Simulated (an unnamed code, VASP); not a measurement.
## Two plane-wave programs on Ti2O

```
Ti O
1.0
     2.73131    0.00000    0.00000
    -1.36565    2.36538    0.00000
     0.00000    0.00000    5.27984
Ti O
2 1
Direct
  0.66667 0.33333 0.27076
  0.33333 0.66667 0.72924
  0.00000 0.00000 0.00000
```

Change from the starting cell: strain -0.080 along x and y, +0.080 along z, atoms carried along.

Alike in both runs: task single point; functional r2SCAN; k mesh 18 × 18 × 10; occupations gaussian, width 0.15 eV; no spin polarisation; Hubbard terms Ti d U = 4.0 eV.

|  | VASP | unnamed code |
| --- | --- | --- |
| version | VASP 6.6.1 | unnamed code |
| potentials or method | VASP PAW PBE potentials, release 64 (Ti_sv, O) | scalar-relativistic, plane waves, PAW |
| plane-wave cutoff (eV) | 660 | 500 |
| valence electrons in the cell | 30 | 30 |

VASP gave:

| Quantity | Value |
| --- | --- |
| gap on the k mesh at the Fermi level (eV) | none |
| pressure (GPa) | 28.1 |
| traceless stress, the component that is largest in VASP (GPa) | -29.38 |
| rms of the force components (eV/Å) | 0.220 |

Q: What did the unnamed code give for the same quantities?

A: gap on the k mesh at the Fermi level (eV): none; pressure (GPa): 21.0; traceless stress, the component that is largest in VASP (GPa): -25.20; rms of the force components (eV/Å): 0.103.

VASP's potentials were made for PBE, not for r2SCAN. The programs project onto different local orbitals, so the same U acts differently, and such runs can settle in different states. Atom by atom the forces differ by 0.117 eV/Å (rms over components). A gap of «none» marks a metal or a gap that the smearing closes. The unnamed code's warnings: filled band counts differ across k points.

Cost of the runs:

|  | VASP | unnamed code |
| --- | --- | --- |
| wall time | not given | 10 s |
| run on | 1 core | 2 threads |
| processor | Intel Xeon Platinum 8488C (Sapphire Rapids) | Intel Xeon 6975P-C (Granite Rapids) |
| launch command | `mpirun -np 1 vasp_std > vasp.out` | `dft run input.yaml --threads 2 --pin off --max-ram 5120MiB --backend cpu --events-out ev --progress --plain --runs-dir out` |

Each time is that of a single run on a shared host, so it is rough. A run may also have computed things that aren't shown. The unnamed code was a development build. These times show the scale of the cost.
